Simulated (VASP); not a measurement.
# NiO (Fm-3m) in VASP: a series of runs

Runs on NiO. Level: LDA+U. Tasks: single point.

Everything below comes from runs of VASP 6.6.1. Logs are shortened: lines on timing, memory, paths and dates and some standing lists are left out, and cuts for length are marked.

### 1 The cell of the first run

The structure is cubic, space group Fm-3m (No. 225). Conventional cell: a = 4.201 Å, b = 4.201 Å, c = 4.201 Å, α = 90.00°, β = 90.00°, γ = 90.00°. Within 2.8 Å of Ni (site symmetry m-3m) lie 6 O at 2.10 Å. O (site symmetry m-3m) has 6 Ni at 2.10 Å within 2.8 Å.

### 2 Single point, LDA+U, collinear spin, ferromagnetic start

Contents of INCAR:

```
SYSTEM = NiO
PREC     = Accurate       ! precision mode
ENCUT    = 700            ! plane-wave cutoff, eV
EDIFF    = 1E-6           ! SCF threshold, eV
ISMEAR   = -1             ! smearing method
SIGMA    = 0.1            ! smearing width, eV
LREAL    = .FALSE.        ! projectors in reciprocal space
LASPH    = .TRUE.         ! aspherical terms in the spheres
NELM     = 200            ! most SCF steps
ALGO     = Normal         ! electronic algorithm
ISIF     = 2              ! what is computed and relaxed
LWAVE    = .FALSE.        ! write WAVECAR
LCHARG   = .FALSE.        ! write CHGCAR
ISPIN    = 2              ! spin polarisation
MAGMOM   = 2 0            ! initial moments
LORBIT   = 11             ! projections on sites
LMAXMIX  = 4              ! l up to which the mixer works
LDAU     = .TRUE.         ! DFT+U
LDAUTYPE = 2            
LDAUL    = 2 -1           ! shell
LDAUU    = 6.2 0          ! U, eV
LDAUJ    = 0 0          
LDAUPRINT= 1            
NBANDS   = 23             ! bands
GGA_COMPAT= .FALSE.
```

Contents of KPOINTS:

```
Automatic mesh
0
G
  8 8 8
  0 0 0
```

Contents of POSCAR:

```
NiO
1.0
    0.0000000000      2.1004800000      2.1004800000
    2.1004800000      0.0000000000      2.1004800000
    2.1004800000      2.1004800000      0.0000000000
Ni O
1 1
Direct
    0.0000000000      0.0000000000      0.0000000000
    0.5000000000      0.5000000000      0.5000000000
```

Potentials or basis: VASP PAW LDA potentials, release 64 (Ni_sv_GW, O).

Command:

```console
cat potpaw_LDA.64/Ni_sv_GW/POTCAR potpaw_LDA.64/O/POTCAR > POTCAR
mpirun -np 1 vasp_std > vasp.out
```

OUTCAR:

```text
SYSTEM = NiO
   PREC = Accurate
   ENCUT = 700
   EDIFF = 1E-6
   ISMEAR = -1
   LREAL = .FALSE.
   LASPH = .TRUE.
   NELM = 200
   ISIF = 2
   ISPIN = 2
   LORBIT = 11

 ion  position               nearest neighbor table
   1  0.000  0.000  0.000-   2 2.10   2 2.10   2 2.10   2 2.10   2 2.10   2 2.10
   2  0.500  0.500  0.500-   1 2.10   1 2.10   1 2.10   1 2.10   1 2.10   1 2.10

  LATTYP: Found a face centered cubic cell.
 ALAT       =     4.2009600000

  Lattice vectors:

 A1 = (   0.0000000000,   2.1004800000,   2.1004800000)
 A2 = (   2.1004800000,   0.0000000000,   2.1004800000)
 A3 = (   2.1004800000,   2.1004800000,   0.0000000000)

Analysis of symmetry for initial positions (statically):
=====================================================================
 Subroutine PRICEL returns:
 Original cell was already a primitive cell.

 Routine SETGRP: Setting up the symmetry group for a
 face centered cubic supercell.

 Subroutine GETGRP returns: Found 48 space group operations
 (whereof 48 operations were pure point group operations)
 out of a pool of 48 trial point group operations.

The static configuration has the point symmetry O_h .

Analysis of symmetry for dynamics (positions and initial velocities):
=====================================================================
 Subroutine PRICEL returns:
 Original cell was already a primitive cell.

 Routine SETGRP: Setting up the symmetry group for a
 face centered cubic supercell.

 Subroutine GETGRP returns: Found 48 space group operations
 (whereof 48 operations were pure point group operations)
 out of a pool of 48 trial point group operations.

The dynamic configuration has the point symmetry O_h .

Analysis of structural, dynamic, and magnetic symmetry:
=====================================================================
 Subroutine PRICEL returns:
 Original cell was already a primitive cell.

 Routine SETGRP: Setting up the symmetry group for a
 face centered cubic supercell.

 Subroutine GETGRP returns: Found 48 space group operations
 (whereof 48 operations were pure point group operations)
 out of a pool of 48 trial point group operations.

The overall configuration has the point symmetry O_h .

 Subroutine INISYM returns: Found 48 space group operations
 (whereof 48 operations are pure point group operations),
 and found     1 'primitive' translations

----------------------------------------------------------------------------------------

                                     Primitive cell

  volume of cell :      18.5347

  direct lattice vectors                    reciprocal lattice vectors
     0.000000000  2.100480000  2.100480000    -0.238040829  0.238040829  0.238040829
     2.100480000  0.000000000  2.100480000     0.238040829 -0.238040829  0.238040829
     2.100480000  2.100480000  0.000000000     0.238040829  0.238040829 -0.238040829

  length of vectors
     2.970527303  2.970527303  2.970527303     0.412298810  0.412298810  0.412298810

  position of ions in fractional coordinates (direct lattice)
     0.000000000  0.000000000  0.000000000
     0.500000000  0.500000000  0.500000000

  ion indices of the primitive-cell ions
   primitive index   ion index
                 1           1
                 2           2

----------------------------------------------------------------------------------------

 KPOINTS: Automatic mesh

[... 61 lines left out ...]
   ISPIN  =      2    spin polarized calculation?
   LNONCOLLINEAR =      F non collinear calculations
   LSORBIT =      F    spin-orbit coupling
   LASPH  =      T    aspherical Exc in radial PAW
   ENCUT  =  700.0 eV  51.45 Ry    7.17 a.u.   6.41  6.41  6.41*2*pi/ulx,y,z
   NELM   =    200;   NELMIN=  2; NELMDL= -5     # of ELM steps
   EDIFF  = 0.1E-05   stopping-criterion for ELM
   LREAL  =      F    real-space projection
   EDIFFG = 0.1E-04   stopping-criterion for IOM
   NSW    =      0    number of steps for IOM
   IBRION =     -1    ionic relax: 0-MD 1-quasi-New 2-CG
   NFREE  =      0    steps in history (QN), initial steepest desc. (CG)
   ISIF   =      2    stress and relaxation
   ISYM   =      2    0-nonsym 1-usesym 2-fastsym
   POTIM  = 0.5000    time-step for ionic-motion
   TEBEG  =    0.0;   TEEND  =   0.0 temperature during run
   PSTRESS=    0.0 pullay stress
   NELECT =      24.0000    total number of electrons
   NUPDOWN=      -1.0000    fix difference up-down
   EMIN   =  10.00;   EMAX   =-10.00  energy-range for DOS
   EFERMI =   0.00;   METHOD = LEGACY
   ISMEAR =    -1;   SIGMA  =   0.10  broadening in eV -4-tet -1-fermi 0-gaus
   EFERMI_NEDOS =   21; number of points for ismear=-14 and -15
   IALGO  =     38    algorithm
   IMIX   =      4    mixing-type and parameters
     AMIX     =   0.40;   BMIX     =  1.00
     AMIX_MAG =   1.60;   BMIX_MAG =  1.00
  volume/ion in A,a.u.               =       9.27        62.54
  Fermi-wavevector in a.u.,A,eV,Ry     =   1.784364  3.371958 43.320318  3.183954
  Thomas-Fermi vector in A             =   2.848365
   LORBIT       =     11    0 simple, 1 ext, 2 COOP (PROOUT), +10 PAW based schemes
 LDA+U is selected, type is set to LDAUTYPE =  2
   angular momentum for each species LDAUL =     2   -1
   U (eV)           for each species LDAUU =   6.2  0.0
   J (eV)           for each species LDAUJ =   0.0  0.0
   GGA     = CA    functional components
   LHFCALC =     F    Hartree Fock is set to
   AEXX    =    0.0000 exact exchange contribution
   IVDW    =     0    specifies the selected vdW correction
   LEPSILON=     F    determine dielectric tensor
   LRPA    =     F    only Hartree local field effects (RPA)
 spin polarized calculation
  energy-cutoff  :      700.00
  volume of cell :       18.53
 maximum number of plane-waves:       799
 NGX is ok and might be reduce to    28

atom =   1  type =  1  l = 2

 onsite density matrix

spin component  1

  0.9368  0.0000 -0.0000  0.0000 -0.0000
  0.0000  0.9368  0.0000  0.0000 -0.0000
 -0.0000  0.0000  0.9675 -0.0000 -0.0000
  0.0000  0.0000 -0.0000  0.9368  0.0000
 -0.0000 -0.0000 -0.0000  0.0000  0.9675

spin component  2

  0.9281  0.0000 -0.0000  0.0000  0.0000
  0.0000  0.9281  0.0000  0.0000  0.0000
 -0.0000  0.0000  0.1114 -0.0000 -0.0000
  0.0000  0.0000 -0.0000  0.9281 -0.0000
  0.0000  0.0000 -0.0000 -0.0000  0.1114

 occupancies and eigenvectors

  o =  0.1114  v =  0.0000  0.0000  0.0000  0.0000  0.0000  0.0000  0.0000 -0.0977 -0.0000 -0.9952      0.0000  0.0000  0.0000  0.0000  0.0000  0.0000  0.0000  0.0000  0.0000  0.0000
  o =  0.1114  v =  0.0000  0.0000  0.0000  0.0000  0.0000  0.0000  0.0000 -0.9952  0.0000  0.0977      0.0000  0.0000  0.0000  0.0000  0.0000  0.0000  0.0000  0.0000  0.0000  0.0000
  o =  0.9281  v =  0.0000  0.0000  0.0000  0.0000  0.0000  0.0000  0.3987 -0.0000 -0.9171  0.0000      0.0000  0.0000  0.0000  0.0000  0.0000  0.0000  0.0000  0.0000  0.0000  0.0000
  o =  0.9281  v =  0.0000  0.0000  0.0000  0.0000  0.0000  1.0000  0.0000  0.0000  0.0000  0.0000      0.0000  0.0000  0.0000  0.0000  0.0000  0.0000  0.0000  0.0000  0.0000  0.0000
  o =  0.9281  v =  0.0000  0.0000  0.0000  0.0000  0.0000  0.0000 -0.9171 -0.0000 -0.3987  0.0000      0.0000  0.0000  0.0000  0.0000  0.0000  0.0000  0.0000  0.0000  0.0000  0.0000
  o =  0.9368  v =  1.0000  0.0000  0.0000  0.0000  0.0000  0.0000  0.0000  0.0000  0.0000  0.0000      0.0000  0.0000  0.0000  0.0000  0.0000  0.0000  0.0000  0.0000  0.0000  0.0000
  o =  0.9368  v =  0.0000  0.5214 -0.0000  0.8533  0.0000  0.0000  0.0000  0.0000  0.0000  0.0000      0.0000  0.0000  0.0000  0.0000  0.0000  0.0000  0.0000  0.0000  0.0000  0.0000
  o =  0.9368  v =  0.0000 -0.8533 -0.0000  0.5214  0.0000  0.0000  0.0000  0.0000  0.0000  0.0000      0.0000  0.0000  0.0000  0.0000  0.0000  0.0000  0.0000  0.0000  0.0000  0.0000
  o =  0.9675  v =  0.0000  0.0000 -0.9967 -0.0000 -0.0810  0.0000  0.0000  0.0000  0.0000  0.0000      0.0000  0.0000  0.0000  0.0000  0.0000  0.0000  0.0000  0.0000  0.0000  0.0000
  o =  0.9675  v =  0.0000  0.0000 -0.0810 -0.0000  0.9967  0.0000  0.0000  0.0000  0.0000  0.0000      0.0000  0.0000  0.0000  0.0000  0.0000  0.0000  0.0000  0.0000  0.0000  0.0000

 number of electron      23.9999993 magnetization       2.0000306

 Free energy of the ion-electron system (eV)
  ---------------------------------------------------
  ext. energy  EPLUGINS =         0.00000000
  ---------------------------------------------------
  free energy    TOTEN  =       -11.53259280 eV

  energy without entropy =      -11.53258962  energy(sigma->0) =      -11.53259121

 E-fermi :   6.7741     XC(G=0): -13.4588

 val. band max:        5.7208263174   @ k =   0.5000   0.0000   0.0000
 cond. band min:       7.7051191860   @ k =   0.0000   0.0000   0.0000
 fundamental gap:      1.9842928687
 Fermi energy:         6.7741300401

 spin component 1

 k-point     1 :       0.0000    0.0000    0.0000
  band No.  band energies     occupation
      1     -97.1055      1.00000
      2     -58.0800      1.00000
      3     -58.0800      1.00000
      4     -58.0800      1.00000
      5     -13.1940      1.00000
      6       0.3480      1.00000
[... 1241 lines left out ...]
     22      36.9072      0.00000
     23      37.7488      0.00000

 [... further k-points ...]
[... 5 lines left out ...]
  --------------------------------------------------------------------------------------
  -------------------------------------------------------------------------------------
  Total       -1.3226473     -1.3226473     -1.3226473     -0.0000000     -0.0000000      0.0000000
  in kB     -114.3323130   -114.3323130   -114.3323130     -0.0000000     -0.0000000      0.0000000
  external PRESSURE =    -114.3323130 kB  Pullay stress =       0.0000000 kB

 VOLUME and BASIS-vectors are now :
 -----------------------------------------------------------------------------
  energy-cutoff  :      700.00
  volume of cell :       18.53
      direct lattice vectors                 reciprocal lattice vectors
     0.000000000  2.100480000  2.100480000    -0.238040829  0.238040829  0.238040829
     2.100480000  0.000000000  2.100480000     0.238040829 -0.238040829  0.238040829
     2.100480000  2.100480000  0.000000000     0.238040829  0.238040829 -0.238040829

 POSITION                                       TOTAL-FORCE (eV/Angst)
 -----------------------------------------------------------------------------------
      0.00000      0.00000      0.00000         0.000000      0.000000      0.000000
      2.10048      2.10048      2.10048        -0.000000      0.000000     -0.000000
 -----------------------------------------------------------------------------------
    total drift:                                0.000000      0.000000      0.000000

  FREE ENERGIE OF THE ION-ELECTRON SYSTEM (eV)
  ---------------------------------------------------
  free  energy   TOTEN  =       -11.5325928047 eV

  energy  without entropy=      -11.5325896191  energy(sigma->0) =      -11.53259121

 total charge

# of ion       s       p       d       f       tot
--------------------------------------------------
    1        2.161   6.226   7.726   0.009  16.123
    2        1.531   3.459   0.000   0.000   4.989
--------------------------------------------------
tot          3.692   9.684   7.726   0.009  21.112

 magnetization (x)

# of ion       s       p       d       f       tot
--------------------------------------------------
    1        0.008   0.012   1.736   0.001   1.756
    2        0.024   0.177   0.000   0.000   0.201
--------------------------------------------------
tot          0.032   0.189   1.736   0.001   1.957
```

Run time: 62 s. Hardware: 1 thread of Intel Xeon Platinum 8259CL at 2.50GHz (Skylake/Cascade Lake), shared host; peak memory 0.18 GiB.

Results:

| Property | Result |
| --- | --- |
| Free energy | -11.5326 eV |
| Pressure | -11.4 GPa |
| Band gap on the k mesh | 1.98 eV (least direct gap 2.88 eV) |
| Net moment | 2.00 μB per cell |
| Site moments | Ni +1.76; O +0.20 μB |
| Valence electrons inside the program's atomic spheres | Ni 16.12; O 4.99 |

Eigenvalues of the final occupation matrices:
| site | spin | trace | eigenvalues |
| --- | --- | --- | --- |
| site 1 d | 1 | 4.75 | 0.94 0.94 0.94 0.97 0.97 |
| site 1 d | 2 | 3.01 | 0.11 0.11 0.93 0.93 0.93 |

Caveat: the cell stands under tension; a cell with one magnetic atom can't hold antiferromagnetic order, which such compounds often take.

### 3 Single point, LDA+U, collinear spin, ferromagnetic start

Contents of INCAR:

```
  ALGO = Normal
  EDIFF = 1E-6
  ENCUT = 700
  GGA_COMPAT = F
  ISIF = 2
  ISMEAR = 0
  ISPIN = 2
  LASPH = T
  LCHARG = F
  LDAU = T
  LDAUJ = 0 0
  LDAUL = 2 -1
  LDAUPRINT = 1
  LDAUTYPE = 2
  LDAUU = 6.2 0
  LMAXMIX = 4
  LORBIT = 11
  LREAL = F
  LWAVE = F
  MAGMOM = 2 0
  NBANDS = 23
  NELM = 200
  PREC = Accurate
  SIGMA = 0.15
```

Contents of KPOINTS:

```
k-points
0
Gamma
  8 8 8
```

POSCAR is that of step 2.

Potentials or basis: VASP PAW LDA potentials, release 64 (Ni_sv_GW, O).

Command:

```console
cat potpaw_LDA.64/Ni_sv_GW/POTCAR potpaw_LDA.64/O/POTCAR > POTCAR
mpirun -np 1 vasp_std > vasp.out
```

Run time: 53 s. Hardware: 1 thread of Intel Xeon Platinum 8259CL at 2.50GHz (Skylake/Cascade Lake), shared host; peak memory 0.18 GiB.

It converged, with:

| Quantity | Value |
| --- | --- |
| Free energy | -11.5326 eV |
| Pressure | -11.4 GPa |
| Band gap on the k mesh | 1.98 eV (least direct gap 2.88 eV) |
| Net moment | 2.00 μB per cell |
| Site moments | Ni +1.76; O +0.20 μB |
| Valence electrons inside the program's atomic spheres | Ni 16.12; O 4.99 |

Levels at points of the mesh, in eV from the valence-band top:
Spin up:
| k point | band 9 | band 10 | band 11 | band 12 | band 13 | band 14 | band 15 | band 16 | band 17 | band 18 |
| --- | --- | --- | --- | --- | --- | --- | --- | --- | --- | --- |
| (0.00, 0.00, 0.00) | -4.60 | -4.60 | -1.82 | -1.82 | -1.82 | 2.19 | 18.18 | 18.58 | 18.58 | 18.58 |
| (0.50, 0.00, 0.00) | -4.06 | -4.06 | -2.96 | 0.00 | 0.00 | 6.11 | 10.50 | 14.26 | 14.26 | 21.03 |
| (0.50, 0.50, 0.00) | -4.39 | -3.77 | -3.77 | -3.19 | -3.19 | 6.40 | 11.20 | 11.91 | 16.91 | 16.91 |
Spin down:
| k point | band 7 | band 8 | band 9 | band 10 | band 11 | band 12 | band 13 | band 14 | band 15 | band 16 |
| --- | --- | --- | --- | --- | --- | --- | --- | --- | --- | --- |
| (0.00, 0.00, 0.00) | -3.39 | -3.39 | -1.44 | -1.44 | -1.44 | 1.98 | 1.98 | 2.53 | 18.20 | 18.93 |
| (0.50, 0.00, 0.00) | -3.88 | -3.88 | -2.00 | -2.00 | -1.84 | 4.47 | 4.47 | 6.33 | 10.96 | 14.60 |
| (0.50, 0.50, 0.00) | -4.16 | -2.83 | -2.83 | -2.46 | -2.46 | 2.47 | 2.97 | 6.91 | 11.52 | 12.31 |

Eigenvalues of the final occupation matrices:
```tsv
site	spin	trace	eigenvalues
site 1 d	1	4.75	0.94 0.94 0.94 0.97 0.97
site 1 d	2	3.01	0.11 0.11 0.93 0.93 0.93
```

Caveat: the cell stands under tension; a cell with one magnetic atom can't hold antiferromagnetic order, which such compounds often take.
